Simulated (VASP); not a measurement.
# CuP (P1) in VASP: single point with r2SCAN

Aim: the single point of CuP with r2SCAN.

Program: VASP 6.6.1. These are calculated values, not measurements. Logs are shortened: lines on timing, memory, paths and dates and some standing lists are left out, and cuts for length are marked.

**1. The cell of the first run**

The typed cell holds 2 atoms: a = 3.417 Å, b = 3.440 Å, c = 3.431 Å, α = 59.91°, β = 58.91°, γ = 60.68°.

**2. Single point, r2SCAN (atoms moved at random and the cell strained at random)**

POSCAR

```
CuP
1.0
    0.0139495393      2.4469911570      2.3854249830
    2.4492633190     -0.0165591149      2.4159336373
    2.4118336272      2.4400701193      0.0208705769
Cu P
1 1
Direct
    0.4808496244      0.4879604287      0.4953773018
    0.0191503756      0.0120395713      0.0046226982
```

INCAR.step1

```
SYSTEM = CuP
PREC     = Accurate       ! precision mode
ENCUT    = 520            ! plane-wave cutoff, eV
ISMEAR   = 0              ! smearing method
SIGMA    = 0.05           ! smearing width, eV
LREAL    = .FALSE.        ! projectors in reciprocal space
LASPH    = .TRUE.         ! aspherical terms in the spheres
NELM     = 60             ! most SCF steps
NBANDS   = 15             ! bands
GGA      = PE             ! functional
ALGO     = Normal         ! electronic algorithm
EDIFF    = 1E-4           ! SCF threshold, eV
LWAVE    = .TRUE.         ! write WAVECAR
LCHARG   = .FALSE.        ! write CHGCAR
```

INCAR.step2

```
SYSTEM = CuP
PREC     = Accurate       ! precision mode
ENCUT    = 520            ! plane-wave cutoff, eV
EDIFF    = 1E-6           ! SCF threshold, eV
ISMEAR   = 0              ! smearing method
SIGMA    = 0.05           ! smearing width, eV
LREAL    = .FALSE.        ! projectors in reciprocal space
LASPH    = .TRUE.         ! aspherical terms in the spheres
NELM     = 60             ! most SCF steps
ALGO     = Normal         ! electronic algorithm
ISIF     = 2              ! what is computed and relaxed
LWAVE    = .FALSE.        ! write WAVECAR
LCHARG   = .FALSE.        ! write CHGCAR
METAGGA  = R2SCAN         ! meta-GGA
LMIXTAU  = .TRUE.       
NBANDS   = 15             ! bands
ISTART   = 1
```

KPOINTS

```
regular mesh
0
G
  12 12 12
  0 0 0
```

Potentials or basis: VASP PAW PBE potentials, release 64 (Cu, P).

Started as:

```bash
> cat potpaw_PBE.64/Cu/POTCAR potpaw_PBE.64/P/POTCAR > POTCAR
> cp INCAR.step1 INCAR
> mpirun -np 1 vasp_std > vasp.out
> cp INCAR.step2 INCAR
> mpirun -np 1 vasp_std > vasp.out
```

OUTCAR:

```text
SYSTEM = CuP
   PREC = Accurate
   ENCUT = 520
   EDIFF = 1E-6
   ISMEAR = 0
   LREAL = .FALSE.
   LASPH = .TRUE.
   NELM = 60
   ISIF = 2
   METAGGA = R2SCAN
   ISTART = 1

 ion  position               nearest neighbor table
   1  0.481  0.488  0.495-   2 2.24   2 2.34   2 2.35   2 2.51   2 2.54   2 2.57
   2  0.019  0.012  0.005-   1 2.24   1 2.34   1 2.35   1 2.51   1 2.54   1 2.57

  LATTYP: Found a triclinic cell.
 ALAT       =     5.9600379885
 B/A-ratio  =     0.5812398987
 C/A-ratio  =     0.5756566694
 COS(alpha) =     0.0115289340
 COS(beta)  =     0.3027744906
 COS(gamma) =     0.8680411588

  Lattice vectors:

 A1 = (   2.4213642404,  -4.9105414289,  -2.3549163287)
 A2 = (   2.4353137797,  -2.4635502719,   0.0305086543)
 A3 = (  -2.4118336272,  -2.4400701193,  -0.0208705769)

Analysis of symmetry for initial positions (statically):
=====================================================================
 Subroutine PRICEL returns:
 Original cell was already a primitive cell.

 Routine SETGRP: Setting up the symmetry group for a
 triclinic supercell.

 Subroutine GETGRP returns: Found  1 space group operations
 (whereof  1 operations were pure point group operations)
 out of a pool of  2 trial point group operations.

The static configuration has the point symmetry C_1 .

Analysis of symmetry for dynamics (positions and initial velocities):
=====================================================================
 Subroutine PRICEL returns:
 Original cell was already a primitive cell.

 Routine SETGRP: Setting up the symmetry group for a
 triclinic supercell.

 Subroutine GETGRP returns: Found  1 space group operations
 (whereof  1 operations were pure point group operations)
 out of a pool of  2 trial point group operations.

The dynamic configuration has the point symmetry C_1 .

 Subroutine INISYM returns: Found  1 space group operations
 (whereof  1 operations are pure point group operations),
 and found     1 'primitive' translations

----------------------------------------------------------------------------------------

                                     Primitive cell

  volume of cell :      28.4023

  direct lattice vectors                    reciprocal lattice vectors
     0.013949539  2.446991157  2.385424983    -0.207567158  0.203353399  0.211824518
     2.449263319 -0.016559115  2.415933637     0.203135869 -0.202552218  0.206592049
     2.411833627  2.440070119  0.020870577     0.209534450  0.204519510 -0.211023338

  length of vectors
     3.417339998  3.440334337  3.430935618     0.359591930  0.353513589  0.360920719

  position of ions in fractional coordinates (direct lattice)
     0.480849624  0.487960429  0.495377302
     0.019150376  0.012039571  0.004622698

  ion indices of the primitive-cell ions
   primitive index   ion index
                 1           1
                 2           2

----------------------------------------------------------------------------------------

 KPOINTS: regular mesh

Automatic generation of k-mesh.
 Grid dimensions read from file:
 generate k-points for:   12   12   12

 Generating k-lattice:

  Cartesian coordinates                     Fractional coordinates (reciprocal lattice)
    -0.017297263  0.016946117  0.017652043     0.083333333  0.000000000 -0.000000000
     0.016927989 -0.016879352  0.017216004    -0.000000000  0.083333333 -0.000000000
     0.017461204  0.017043293 -0.017585278    -0.000000000  0.000000000  0.083333333

  Length of vectors
     0.029965994  0.029459466  0.030076727

  Shift w.r.t. Gamma in fractional coordinates (k-lattice)
     0.000000000  0.000000000  0.000000000

 Subroutine IBZKPT returns following result:
 ===========================================

 Found    868 irreducible k-points:

 Following reciprocal coordinates:
            Coordinates               Weight
  0.000000  0.000000  0.000000      1.000000
  0.083333  0.000000 -0.000000      2.000000
  0.166667  0.000000  0.000000      2.000000
  0.250000 -0.000000 -0.000000      2.000000
  0.333333 -0.000000 -0.000000      2.000000
  0.416667  0.000000  0.000000      2.000000
[... 16 lines left out ...]
  0.250000  0.166667 -0.000000      2.000000
  0.333333  0.166667  0.000000      2.000000
 [... further k-points ...]
   k-points           NKPTS =    868   k-points in BZ     NKDIM =    868   number of bands    NBANDS=     15
   number of dos      NEDOS =    301   number of ions     NIONS =      2
   total plane-waves  NPLWV =  21952
   dimension x,y,z NGX =    28 NGY =   28 NGZ =   28
   dimension x,y,z NGXF=    56 NGYF=   56 NGZF=   56
   ions per type =               1   1
   NGX,Y,Z   is equivalent  to a cutoff of  13.62, 13.53, 13.57 a.u.
   NGXF,Y,Z  is equivalent  to a cutoff of  27.24, 27.06, 27.13 a.u.
 SYSTEM =  CuP
   PREC   = accura    normal or accurate (medium, high low for compatibility)
   ISTART =      1    job   : 0-new  1-cont  2-samecut
   ICHARG =      0    charge: 1-file 2-atom 10-const
   ISPIN  =      1    spin polarized calculation?
   LNONCOLLINEAR =      F non collinear calculations
   LSORBIT =      F    spin-orbit coupling
   LASPH  =      T    aspherical Exc in radial PAW
   ENCUT  =  520.0 eV  38.22 Ry    6.18 a.u.   6.35  6.40  6.38*2*pi/ulx,y,z
   NELM   =     60;   NELMIN=  2; NELMDL=  0     # of ELM steps
   EDIFF  = 0.1E-05   stopping-criterion for ELM
   LREAL  =      F    real-space projection
[... 7 lines left out ...]
   TEBEG  =    0.0;   TEEND  =   0.0 temperature during run
   PSTRESS=    0.0 pullay stress
   NELECT =      16.0000    total number of electrons
   NUPDOWN=      -1.0000    fix difference up-down
   EMIN   =  10.00;   EMAX   =-10.00  energy-range for DOS
   EFERMI =   0.00;   METHOD = LEGACY
   ISMEAR =     0;   SIGMA  =   0.05  broadening in eV -4-tet -1-fermi 0-gaus
   EFERMI_NEDOS =   21; number of points for ismear=-14 and -15
   IALGO  =     38    algorithm
   IMIX   =      4    mixing-type and parameters
     AMIX     =   0.40;   BMIX     =  1.00
     AMIX_MAG =   1.60;   BMIX_MAG =  1.00
  volume/ion in A,a.u.               =      14.20        95.83
  Fermi-wavevector in a.u.,A,eV,Ry     =   1.352063  2.555028 24.872445  1.828073
  Thomas-Fermi vector in A             =   2.479432
   LORBIT       =      0    0 simple, 1 ext, 2 COOP (PROOUT), +10 PAW based schemes
   METAGGA = R2SCAN    functional components
   LHFCALC =     F    Hartree Fock is set to
   AEXX    =    0.0000 exact exchange contribution
   IVDW    =     0    specifies the selected vdW correction
   LEPSILON=     F    determine dielectric tensor
   LRPA    =     F    only Hartree local field effects (RPA)
 non-spin polarized calculation
 Gauss-broadening in eV      SIGMA  =   0.05
  energy-cutoff  :      520.00
  volume of cell :       28.40
 maximum number of plane-waves:       780
 NGX is ok and might be reduce to    28
   NGX = 13   NGY = 13   NGZ = 13

 number of electron      15.9999998 magnetization

 Free energy of the ion-electron system (eV)
  ---------------------------------------------------
  ext. energy  EPLUGINS =         0.00000000
  ---------------------------------------------------
  free energy    TOTEN  =       -19.28480523 eV

  energy without entropy =      -19.28388989  energy(sigma->0) =      -19.28434756

 E-fermi :   7.4990     XC(G=0): -12.2386

 val. band max:        7.4982810255   @ k =  -0.3333   0.4167   0.3333
 cond. band min:       7.5105929447   @ k =  -0.0833   0.0833  -0.0000
 fundamental gap:      0.0123119192
 Fermi energy:         7.4989859545

 k-point     1 :       0.0000    0.0000    0.0000
  band No.  band energies     occupation
      1      -6.4512      2.00000
      2       3.5759      2.00000
      3       3.5990      2.00000
      4       3.6581      2.00000
      5       3.7421      2.00000
      6       3.7851      2.00000
      7       8.5533      0.00000
      8       8.8460      0.00000
      9       8.8979      0.00000
     10      14.9588      0.00000
     11      16.8355      0.00000
     12      17.0132      0.00000
     13      17.4094      0.00000
     14      20.4290      0.00000
     15      20.8586      0.00000

 k-point     2 :       0.0833    0.0000   -0.0000
  band No.  band energies     occupation
      1      -6.3299      2.00000
      2       3.4685      2.00000
      3       3.5750      2.00000
      4       3.6640      2.00000
      5       3.7376      2.00000
      6       3.7880      2.00000
      7       8.1724      0.00000
      8       8.6662      0.00000
      9       8.9616      0.00000
     10      15.2865      0.00000
     11      16.8796      0.00000
     12      16.9355      0.00000
     13      17.3381      0.00000
     14      19.4579      0.00000
     15      19.8763      0.00000

 k-point     3 :       0.1667    0.0000    0.0000
  band No.  band energies     occupation
      1      -5.9712      2.00000
      2       3.2117      2.00000
      3       3.4102      2.00000
      4       3.5922      2.00000
      5       3.8023      2.00000
      6       3.8344      2.00000
      7       6.8484      2.00000
      8       8.8783      0.00000
      9       9.1008      0.00000
     10      15.0113      0.00000
     11      16.7801      0.00000
     12      16.9700      0.00000
     13      17.6300      0.00000
     14      18.8538      0.00000
     15      18.9951      0.00000
[... 343 lines left out ...]
 k-point    23 :       0.2500    0.1667   -0.0000
  band No.  band energies     occupation
      1      -5.3751      2.00000
      2       2.6373      2.00000
      3       3.3956      2.00000
      4       3.6568      2.00000
      5       3.7157      2.00000
      6       3.9366      2.00000
      7       6.6725      2.00000
      8       7.8577      0.00000
      9       8.4336      0.00000
     10      13.7634      0.00000
     11      14.9764      0.00000
     12      17.3992      0.00000
     13      18.0823      0.00000
     14      19.8730      0.00000
     15      21.3258      0.00000

 k-point    24 :       0.3333    0.1667    0.0000
  band No.  band energies     occupation
      1      -4.7568      2.00000
      2       2.1738      2.00000
      3       3.1046      2.00000
      4       3.4862      2.00000
      5       3.8412      2.00000
      6       4.0725      2.00000
      7       5.5319      2.00000
      8       7.8263      0.00000
      9       8.7047      0.00000
     10      12.8071      0.00000
     11      15.0057      0.00000
     12      17.3273      0.00000
     13      17.4868      0.00000
     14      21.3495      0.00000
     15      22.2175      0.00000

 [... further k-points ...]
[... 5 lines left out ...]
  --------------------------------------------------------------------------------------
  -------------------------------------------------------------------------------------
  Total       -0.1786655     -0.3273215      0.8036984     -0.0219218     -0.1446219     -0.1346808
  in kB      -10.0785290    -18.4642193     45.3366658     -1.2366122     -8.1581255     -7.5973517
  external PRESSURE =       5.5979725 kB  Pullay stress =       0.0000000 kB

 VOLUME and BASIS-vectors are now :
 -----------------------------------------------------------------------------
  energy-cutoff  :      520.00
  volume of cell :       28.40
      direct lattice vectors                 reciprocal lattice vectors
     0.013949539  2.446991157  2.385424983    -0.207567158  0.203353399  0.211824518
     2.449263319 -0.016559115  2.415933637     0.203135869 -0.202552218  0.206592049
     2.411833627  2.440070119  0.020870577     0.209534450  0.204519510 -0.211023338

 POSITION                                       TOTAL-FORCE (eV/Angst)
 -----------------------------------------------------------------------------------
      2.39662      2.37731      2.33625         0.280016      0.317853      0.748395
      0.04090      0.05794      0.07487        -0.280016     -0.317853     -0.748395
 -----------------------------------------------------------------------------------
    total drift:                               -0.002225     -0.001685      0.001085

  FREE ENERGIE OF THE ION-ELECTRON SYSTEM (eV)
  ---------------------------------------------------
  free  energy   TOTEN  =       -19.2848052346 eV

  energy  without entropy=      -19.2838898938  energy(sigma->0) =      -19.28434756
```

It took 43 min on 1 thread of Oxide Virtual Turin-like, shared host; peak memory 0.43 GiB.

Results:

```
Free energy            : -19.2848 eV
Pressure               : 0.6 GPa
Largest force          : 0.860 eV/Å
Band gap on the k mesh : zero (band 8 reaches 9.93 eV, above the bottom of band 9 at 5.39 eV)
```

Forces on the atoms (eV/Å):
```
Cu   0.280  0.318  0.748
P   -0.280 -0.318 -0.748
```

Stress tensor (GPa, compression positive):
```
-1.01 -0.12 -0.76
-0.12 -1.85 -0.82
-0.76 -0.82  4.53
```

Levels at points of the mesh, in eV from the Fermi level:
| k point | band 4 | band 5 | band 6 | band 7 | band 8 | band 9 | band 10 | band 11 | band 12 | band 13 |
| --- | --- | --- | --- | --- | --- | --- | --- | --- | --- | --- |
| (0.00, 0.00, 0.00) | -3.84 | -3.76 | -3.71 | 1.05 | 1.35 | 1.40 | 7.46 | 9.34 | 9.51 | 9.91 |
| (0.50, 0.00, 0.00) | -4.60 | -3.34 | -3.30 | -2.86 | 2.24 | 2.41 | 5.58 | 6.25 | 6.33 | 11.70 |
| (0.00, 0.50, 0.00) | -4.55 | -3.34 | -3.33 | -2.93 | 2.21 | 2.56 | 5.84 | 6.35 | 6.76 | 11.92 |
| (0.50, 0.50, 0.00) | -3.60 | -3.23 | -3.22 | -2.47 | -2.05 | -1.74 | 1.52 | 5.73 | 16.11 | 16.83 |
| (0.00, 0.00, 0.50) | -4.61 | -3.35 | -3.30 | -2.86 | 2.18 | 2.32 | 5.48 | 6.10 | 6.56 | 11.61 |
| (0.50, 0.00, 0.50) | -3.71 | -3.21 | -3.18 | -2.51 | -1.79 | -1.50 | 1.79 | 5.90 | 16.30 | 16.80 |
| (0.00, 0.50, 0.50) | -3.74 | -3.22 | -3.19 | -2.46 | -1.86 | -1.53 | 1.64 | 5.78 | 16.06 | 16.71 |
| (0.50, 0.50, 0.50) | -4.69 | -3.35 | -3.31 | -2.82 | 2.43 | 2.67 | 5.43 | 6.07 | 6.59 | 11.97 |

Caveat: the cell differs from its parent crystal (atoms moved at random and the cell strained at random); the PAW data sets were made with another functional, which shifts forces and pressure a little.
